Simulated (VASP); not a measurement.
NiS2, 6 atoms in the cell. The typed cell holds 6 atoms: a = 4.078 Å, b = 5.201 Å, c = 5.278 Å, α = 90.00°, β = 112.39°, γ = 90.00°. 

- Program: VASP 6.6.1
- Task: single point
- Functional: PBEsol
- Potentials or basis: VASP PAW PBE potentials, release 64 (Ni, S)
- Cutoff: 600 eV
- k mesh: 4 × 3 × 3
- Occupations: gaussian, width 0.1 eV
- Spin: collinear spin, ferromagnetic start
- Starting moments: [1.0, 1.0, 0.0, 0.0, 0.0, 0.0] μB
- Dipole correction: no
- Further INCAR settings: ALGO = Normal; EDIFF = 1e-06; NBANDS = 35

Potentials or basis: VASP PAW PBE potentials, release 64 (Ni, S).

Run with:

```sh
$ cat potpaw_PBE.64/Ni/POTCAR potpaw_PBE.64/S/POTCAR > POTCAR
$ mpirun -np 1 vasp_std > vasp.out
```

Hardware: 1 thread of Intel Xeon 8481C, with other jobs on the host.

Question: Estimate the wall time of this run.

Answer: It took 3.8 min on 1 thread of Intel Xeon 8481C, with other jobs on the host, peak memory 0.34 GiB. Counts: scf iterations 16, k points 19.
